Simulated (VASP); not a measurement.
Crystal: ZnO.

```xyz
4
Lattice="3.2275 0.0000 0.0000 -1.6137 2.7951 0.0000 0.0000 0.0000 5.1708" Properties=species:S:1:pos:R:3 pbc="T T T"
Zn    1.6137    0.9317    0.0000
Zn    0.0000    1.8634    2.5854
O     0.0000    1.8634    4.5452
O     1.6137    0.9317    1.9598
```

Base run:

```yaml
Program: VASP 6.6.1
Functional: BLYP
Dispersion: D3(BJ)
Potentials_or_basis: VASP PAW PBE potentials, release 64 (Zn, O_h)
Cutoff: 1340 eV
k_mesh: 9 × 9 × 5
Occupations: fermi-dirac, width 0.05 eV
Spin: no spin polarisation
```

Its results: band gap on the k mesh 1.00 eV; pressure 6.9 GPa; largest force 0.076 eV/Å.

Question: The run is repeated on the same cell with these changes: functional from BLYP to revPBE; dispersion from D3(BJ) to D4. What comes out?

Answer: Band gap on the k mesh 0.89 eV; pressure 5.0 GPa; largest force 0.077 eV/Å.

Several settings changed at once.

Caveats: the cell stands under pressure; the PAW data sets were made with another functional, which shifts forces and pressure a little.

Wall time of the runs with 4 atoms in the input: BLYP+D3(BJ) single point, 2.6 min on one MPI rank of AMD EPYC 7R13 (Zen 3); revPBE+D4 single point, 3.4 min on one MPI rank of Intel Xeon Platinum 8488C (Sapphire Rapids). This isn't a like-for-like benchmark. The hosts were shared with other jobs.
